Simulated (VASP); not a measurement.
Input of a VASP 6.6.1 run:

Contents of INCAR:

```
PREC     = Accurate       # precision mode
ENCUT    = 400            # plane-wave cutoff, eV
EDIFF    = 1E-8           # SCF threshold, eV
ISMEAR   = -1             # smearing method
SIGMA    = 0.05           # smearing width, eV
LREAL    = False          # projectors in reciprocal space
LASPH    = True           # aspherical terms in the spheres
NELM     = 120            # most SCF steps
ALGO     = Normal         # electronic algorithm
ISIF     = 2              # what is computed and relaxed
LWAVE    = False          # write WAVECAR
LCHARG   = False          # write CHGCAR
GGA      = PE             # functional
LEFG     = True         
NBANDS   = 8              # bands
GGA_COMPAT= False
```

The input KPOINTS:

```
Automatic mesh
0
Gamma
  17 17 17
```

File POSCAR:

```
Al
1.0
   -0.0605937986      1.9894963871      1.9894963871
    1.9894963871     -0.0605937986      1.9894963871
    1.9894963871      1.9894963871     -0.0605937986
Al
1
Direct
    0.0000000000      0.0000000000      0.0000000000
```

Potentials or basis: VASP PAW PBE potentials, release 64 (Al).

Launch:

```console
$ cat potpaw_PBE.64/Al/POTCAR > POTCAR
$ mpirun -np 1 vasp_std > vasp.out
```

Problem. Predict the band gap on the k mesh.

Solution. Zero (an odd number of electrons rules out a gap without spin polarisation).

Problem. Estimate the pressure.

Solution. 0.2 GPa.

Electric field gradients, principal values (V/Å²):
```
atom  least  middle  greatest (by size)
1 Al  2.701   2.701              -5.402
```

Caveat: the cell differs from its parent crystal (equal xy, yz and zx shear strains of -3 %); without QUAD_EFG the Cq values of the log hold for a quadrupole moment of 1 mb, not for the nuclei.

The VASP run behind this took 32 s (wall time) on one MPI rank of Intel Xeon Platinum 8375C (Ice Lake). The host was shared, so the time is rough.
